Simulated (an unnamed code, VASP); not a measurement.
## One calculation of TiBH, two programs

The input INCAR:

```
ALGO     = Normal         # electronic algorithm
EDIFF    = 1E-7           # SCF threshold, eV
EDIFFG   = -0.01          # ionic threshold
ENCUT    = 600            # plane-wave cutoff, eV
GGA      = PE             # functional
IBRION   = 2              # ionic algorithm
ISIF     = 3              # what is computed and relaxed
ISMEAR   = 0              # smearing method
LASPH    = True           # aspherical terms in the spheres
LCHARG   = False          # write CHGCAR
LREAL    = False          # projectors in reciprocal space
LWAVE    = False          # write WAVECAR
NELM     = 100            # most SCF steps
NSW      = 100            # ionic steps
PREC     = Accurate       # precision mode
SIGMA    = 0.1            # smearing width, eV
```

The input KPOINTS:

```
k-points
0
Gamma
  15 15 8
```

Contents of POSCAR:

```
TiBH
1.0
    3.0532390416      0.0000000000      0.0000000000
   -1.5266195208      2.6441825739      0.0000000000
    0.0000000000      0.0000000000      5.8150311112
Ti B H
2 2 2
Direct
    0.0000000000      0.0000000000      0.7356401516
    0.0000000000      0.0000000000      0.2643598484
    0.3333333333      0.6666666667      0.0000000000
    0.6666666667      0.3333333333      0.0000000000
    0.3333333333      0.6666666667      0.5000000000
    0.6666666667      0.3333333333      0.5000000000
```

Input for the unnamed code:

```yaml
crystal:
  lattice:
    - [3.0532390416, 0.0, 0.0]
    - [-1.5266195208, 2.6441825739, 0.0]
    - [0.0, 0.0, 5.8150311112]
  atoms:
    - { symbol: Ti, position: [0.0, 0.0, 0.7356401516] }
    - { symbol: Ti, position: [0.0, 0.0, 0.2643598484] }
    - { symbol: B, position: [0.3333333333, 0.6666666667, 0.0] }
    - { symbol: B, position: [0.6666666667, 0.3333333333, 0.0] }
    - { symbol: H, position: [0.3333333333, 0.6666666667, 0.5] }
    - { symbol: H, position: [0.6666666667, 0.3333333333, 0.5] }
basis:
  ecutwfc: 420
kpoints:
  mp_grid: { grid: [15, 15, 8] }
hamiltonian:
  xc: pbe
scf:
  occupations: { method: gaussian, width: 0.1 }
output:
  forces: true
  stress: true
  eigenvalues: true
  write_density: true
  write_potential: true
  elf: true
  volumetric_format: npy
relax:
  adjacent_minimum: "off"
  f_tol: 0.01
  max_steps: 80
  cell: { stress_tol: 0.05 }
```

Alike in both runs: task relaxation of cell and atoms; functional PBE; k mesh 15 × 15 × 8; occupations gaussian, width 0.1 eV; no spin polarisation.

|  | VASP | unnamed code |
| --- | --- | --- |
| version | VASP 6.6.1 | unnamed code |
| potentials or method | VASP PAW PBE potentials, release 64 (Ti_sv, B, H) | scalar-relativistic, plane waves, PAW |
| plane-wave cutoff (eV) | 600 | 420 |
| valence electrons in the cell | 32 | 32 |

|  | VASP | unnamed code | unnamed code less VASP |
| --- | --- | --- | --- |
| gap on the k mesh at the Fermi level, each at its own relaxed structure (eV) | none | none | - |
| relaxed volume (Å³/atom) | 7.83 | 7.83 | -0.004 |
| relaxed length of the cell vector where the two differ most in proportion (Å) | 3.053 | 3.052 | -0.0007 |

A gap of «none» marks a metal or a gap that the smearing closes.

Cost of the runs:

- unnamed code: 34 s of wall time on 1 thread of an Arm Neoverse V1, started by `dft run input.yaml --threads 1 --pin off --max-ram 2048MiB --backend cpu --events-out ev --progress --plain --runs-dir out`.

Each time is that of a single run on a host shared with other jobs, which can slow it. The unnamed code's time covers its whole relaxation, of 4 steps. The unnamed code was a development build. These times show the scale of the cost.
